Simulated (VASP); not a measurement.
Runs of VASP 6.6.1 on MgTe. The structure is that of space group F-43m (No. 216), or close to it. The cells are those of the table. 

| task | level | potentials or basis | spin | cell | k mesh | cutoff (eV) | smearing | grid for exact exchange (PRECFOCK) | screening parameter | gap on the mesh (eV) | pressure (GPa) | relaxed volume (Å³/atom) |
| --- | --- | --- | --- | --- | --- | --- | --- | --- | --- | --- | --- | --- |
| relaxation of cell and atoms | PBEsol | VASP PAW PBE potentials, release 64 (Te, Mg) | off | relaxed from a = 4.571 Å, angles 60.0°, 2 atoms | 7 × 7 × 7 | 600 | fermi-dirac 0.05 eV | - | - | 2.35 | 0.0 | 33.37 |
| single point | PBEsol | VASP PAW PBE potentials, release 64 (Te, Mg) | off | a = 4.571 Å, angles 60.0°, 2 atoms | 8 × 8 × 8 | 600 | gaussian 0.01 eV | - | - | 2.30 | -0.4 | - |
| single point | HSE06 | VASP PAW PBE potentials, release 64 (Te, Mg) | off | a = 4.571 Å, angles 60.0°, 2 atoms | 6 × 6 × 6 | 520 | gaussian 0.01 eV | Normal | 0.2079 1/Å | 3.16 | (b) | - |
| single point | PBE | VASP PAW PBE potentials, release 64 (Te, Mg) | off | a = 4.571 Å, angles 60.0°, 2 atoms | 4 × 4 × 4 | 600 | gaussian 0.01 eV | - | - | 2.41 | (a) | - |
| single point | LDA | VASP PAW LDA potentials, release 64 (Te, Mg) | non-collinear, zero start, SOC | a = 4.571 Å, angles 60.0°, 2 atoms | 5 × 5 × 5 | 600 | fermi-dirac 0.05 eV | - | - | - | -1.5 | - |
| single point | PBEsol | VASP PAW PBE potentials, release 64 (Te, Mg) | off | a = 4.553 Å, angles 60.0°, 2 atoms | 7 × 7 × 7 | 600 | fermi-dirac 0.05 eV | - | - | 2.35 | 0.0 | - |
| single point | r2SCAN | VASP PAW PBE potentials, release 64 (Te, Mg) | off | a = 4.571 Å, angles 60.0°, 2 atoms | 8 × 8 × 8 | 660 | gaussian 0.01 eV | - | - | (c) | -0.1 | - |
| single point | LDA | VASP PAW LDA potentials, release 64 (Te, Mg) | off | a = 4.571 Å, angles 60.0°, 2 atoms | 8 × 8 × 8 | 600 | gaussian 0.01 eV | - | - | 2.20 | -1.6 | - |
| single point | PBE | VASP PAW PBE potentials, release 64 (Te, Mg) | off | a = 4.571 Å, angles 60.0°, 2 atoms | 8 × 8 × 8 | 600 | fermi-dirac 0.02 eV | - | - | 2.41 | 0.7 | - |
| single point | LDA | VASP PAW LDA potentials, release 64 (Te, Mg) | off | a = 4.505 Å, angles 60.0°, 2 atoms | 7 × 7 × 7 | 600 | fermi-dirac 0.05 eV | - | - | 2.40 | -0.1 | - |
| relaxation of cell and atoms | LDA | VASP PAW LDA potentials, release 64 (Te, Mg) | off | relaxed from a = 4.571 Å, angles 60.0°, 2 atoms | 7 × 7 × 7 | 600 | fermi-dirac 0.05 eV | - | - | 2.41 | 0.0 | 32.26 |

Task: Fill in the values left out.

Result: (a) 0.8; (b) -0.2; (c) 3.09.

Caveats: some runs use coarse meshes; spin-orbit coupling is left out, which moves the levels of the heavy elements (some runs); the PAW data sets were made with another functional, which shifts forces and pressure a little (some runs).

A k mesh can miss the band edges, and rows without SOC leave out spin-orbit coupling on Te.

Run times: 11 timed runs behind this (inputs of 2 atoms) needed 5.7 s to 8.5 min of wall time each (median 27 s), on one MPI rank of Intel Xeon 6975P-C (Granite Rapids) or Intel Xeon 8259CL. Among them: PBE single point (2 runs), 5.7 to 12 s each; LDA single point (2 runs), 9.5 to 24 s each; PBEsol cell relaxation, 50 s; r2SCAN single point, 54 s; LDA single point with spin-orbit coupling, 1.9 min; HSE06 single point, 8.5 min. Launch command of the longest: `mpirun -np 1 vasp_std > vasp.out`. The times give a sense of scale, and aren't a controlled comparison. The hosts were shared, so the times are rough.
